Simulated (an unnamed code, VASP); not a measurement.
**One calculation of K, two programs**

Contents of POSCAR:

```
K
1.0
    4.3104394900      0.0000000000      0.0000000000
    0.0000000000      4.3104394900      0.0000000000
    0.0000000000      0.0000000000      4.5259614645
K
1
Direct
    0.0000000000      0.0000000000      0.0000000000
```

File INCAR.step1:

```
SYSTEM = K
ALGO = Normal ; EDIFF = 1E-4
ENCUT = 520 ; GGA = PE
ISMEAR = 0 ; LASPH = .True.
LCHARG = .False. ; LREAL = .False.
LWAVE = .True. ; NBANDS = 10
NELM = 80 ; PREC = Accurate
SIGMA = 0.15
```

File INCAR.step2:

```
SYSTEM = K
ALGO = Normal ; EDIFF = 1E-6
ENCUT = 520 ; ISIF = 2
ISMEAR = 0 ; ISTART = 1
LASPH = .True. ; LCHARG = .False.
LMIXTAU = .True. ; LREAL = .False.
LWAVE = .False. ; METAGGA = R2SCAN
NBANDS = 10 ; NELM = 80
PREC = Accurate ; SIGMA = 0.15
```

KPOINTS

```
k-points
0
Gamma
  12 12 12
  0 0 0
```

Input for the unnamed code:

```yaml
crystal:
  lattice:
    - [4.31043949, 0.0, 0.0]
    - [0.0, 4.31043949, 0.0]
    - [0.0, 0.0, 4.5259614645]
  atoms:
    - { symbol: K, position: [0.0, 0.0, 0.0] }
basis:
  ecutwfc: 500
kpoints:
  mp_grid: { grid: [12, 12, 12] }
hamiltonian:
  xc: r2scan
scf:
  occupations: { method: gaussian, width: 0.15 }
output:
  forces: true
  stress: true
  eigenvalues: true
```

Change from the starting cell: strain +0.000 along x and y, +0.050 along z, atoms carried along.

Alike in both runs: task single point; functional r2SCAN; k mesh 12 × 12 × 12; occupations gaussian, width 0.15 eV; no spin polarisation.

|  | VASP | unnamed code |
| --- | --- | --- |
| version | VASP 6.6.1 | unnamed code |
| potentials or method | VASP PAW PBE potentials, release 64 (K_sv) | scalar-relativistic, plane waves, PAW |
| plane-wave cutoff (eV) | 520 | 500 |
| valence electrons in the cell | 9 | 9 |

|  | VASP | unnamed code | unnamed code less VASP |
| --- | --- | --- | --- |
| gap on the k mesh at the Fermi level (eV) | none | none | - |
| pressure (GPa) | -0.1 | -0.1 | +0.01 |
| traceless stress, the component that is largest in VASP (GPa) | -0.28 | -0.28 | 0.000 |

VASP's potentials were made for PBE, not for r2SCAN. A gap of «none» marks a metal or a gap that the smearing closes.
